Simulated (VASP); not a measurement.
Here is a VASP 6.6.1 calculation.

INCAR

```
ALGO = Normal
EDIFF = 1E-6
ENCUT = 520
GGA = CA
ISIF = 2
ISMEAR = 0
LASPH = True
LCHARG = True
LELF = True
LREAL = Auto
LVHAR = True
LWAVE = False
NBANDS = 32
NELM = 100
PREC = Accurate
SIGMA = 0.1
```

File KPOINTS:

```
k-points
0
Gamma
  5 6 4
```

File POSCAR:

```
Be16C
1.0
   -2.2900000000     -3.9663960000      0.0000000000
    3.4350000000     -1.9831980000      0.0000000000
    0.0000000000      0.0000000000      7.1768600000
Be C
16 1
Direct
    0.7002452295      0.4836048255     -0.0218730754
    0.5281063611      0.2913279671      0.2551221565
    0.7475709749      0.4995378552      0.4971267379
    0.4751456370      0.3100493475      0.7447794718
    0.5000266830      0.0126538876     -0.0018414738
    0.2590995674      0.8323679795      0.2450220570
    0.4986997428     -0.0084790652      0.5012739555
    0.2445424634      0.8275904632      0.7643596225
    0.3005733213      0.4663705694      0.0176940891
    0.0193489558      0.3664209924      0.2555535429
    0.2531482746      0.5012548905      0.5063444180
   -0.0168190720      0.3479794251      0.7443432086
   -0.0050167644      0.0729838747     -0.0013806874
    0.7536963789      0.8141323749      0.2321164130
    0.0000745825      0.0044741758      0.5021687758
    0.7325254221      0.8424620718      0.7440695513
    0.0004210253      0.6652250794      0.0557710475
```

Potentials or basis: VASP PAW LDA potentials, release 64 (Be, C).

Run with:

```bash
$ cat potpaw_LDA.64/Be/POTCAR potpaw_LDA.64/C/POTCAR > POTCAR
$ mpirun -np 1 vasp_std > vasp.out
```

(1) What does it give for the largest force?

(2) Estimate the band gap on the k mesh.

Answers

(1) 2.188 eV/Å.

(2) zero (bands 18 and 19 overlap by 0.88 eV).

Time and hardware: the LDA single point behind this (17 atoms in its input) took 3 min on one MPI rank of Intel Xeon 6975P-C (Granite Rapids). The host was shared with other jobs.
